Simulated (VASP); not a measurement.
Runs of VASP 6.6.1 on Ga. The structure is that of space group I4/mmm (No. 139), or close to it. The cells are those of the table. 

| task | cell | cutoff (eV) | gap on the mesh (eV) | pressure (GPa) |
| --- | --- | --- | --- | --- |
| electric field gradients | a = 2.965 Å, angles 123.9, 123.9, 83.4°, 1 atom | 520 | none | -0.3 |
| electric field gradients | a = 2.969 Å, angles 123.5, 123.5, 84.0°, 1 atom | 520 | none | -1.0 |
| electric field gradients | a = 3.005, b = 3.005, c = 3.028 Å, angles 124.5, 124.5, 84.2°, 1 atom | 520 | none | -1.4 |
| electric field gradients | a = 2.999, b = 2.999, c = 3.014 Å, angles 124.3, 124.3, 83.9°, 1 atom | 520 | none | (b) |
| electric field gradients | a = 2.975 Å, angles 123.9, 123.9, 83.4°, 1 atom | 520 | none | -1.0 |
| electric field gradients | a = 3.025 Å, angles 122.9, 122.9, 85.1°, 1 atom | 400 | none | (a) |
| single point | a = 3.005 Å, angles 123.9, 123.9, 83.4°, 1 atom | 520 | none | -2.8 |

Alike in all rows: level LDA; potentials or basis VASP PAW LDA potentials, release 64 (Ga_d); no spin polarisation; k mesh 14 × 14 × 16; smearing fermi-dirac 0.05 eV.

Problem. Estimate the missing entries.

Solution. (a) -4.9; (b) -1.5.

Caveats: the cell stands under tension (at least some runs).

A k mesh can miss the band edges, and the runs leave out spin-orbit coupling on Ga.

A gap of «none» marks levels without a gap at the run's occupations.

Cost: 7 timed runs behind this took 81 s to 5.9 min of wall time each (median 2 min), on one MPI rank of various AMD EPYC and Intel Xeon processors. Of these: LDA single point, 5.9 min. Launch command: `mpirun -np 1 vasp_std > vasp.out`. The hosts were shared with other jobs.
